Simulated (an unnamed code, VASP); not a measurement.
# SrCd in VASP and in the unnamed code

```xyz
2
Lattice="3.9213 0.0000 0.0000 0.0000 3.9213 0.0000 0.0000 0.0000 3.9213" Properties=species:S:1:pos:R:3 pbc="T T T"
Sr    1.9606    1.9606    1.9606
Cd    0.0000    0.0000    0.0000
```

Change from the starting cell: volume scaled by 0.94.

Alike in both runs: task single point; functional LDA; k mesh 10 × 10 × 10; occupations fermi-dirac, width 0.08 eV; no spin polarisation.

|  | VASP | unnamed code |
| --- | --- | --- |
| version | VASP 6.6.1 | unnamed code |
| potentials or method | VASP PAW LDA potentials, release 64 (Sr_sv, Cd), cutoff 520 eV | all-electron LAPW, scalar-relativistic |

The unnamed code gave:

| Item | Value |
| --- | --- |
| pressure (GPa) | -0.4 |

Task: What did VASP give for the same quantities?

Result: Pressure (GPa): -0.3.

LDA's correlation is that of Perdew and Zunger in VASP and of Perdew and Wang (1992) in the unnamed code. The unnamed code ran all-electron here, and VASP with PAW potentials.

Run times:

- unnamed code: 27 s of wall time on 1 thread of an Arm Neoverse N1, started by `dft run input.yaml --threads 1 --pin off --max-ram 3072MiB --backend cpu --events-out ev --progress --plain --runs-dir out`.

Each time is that of a single run on a shared host, so it is rough. A time includes anything else that the run computed. The unnamed code was a development build.
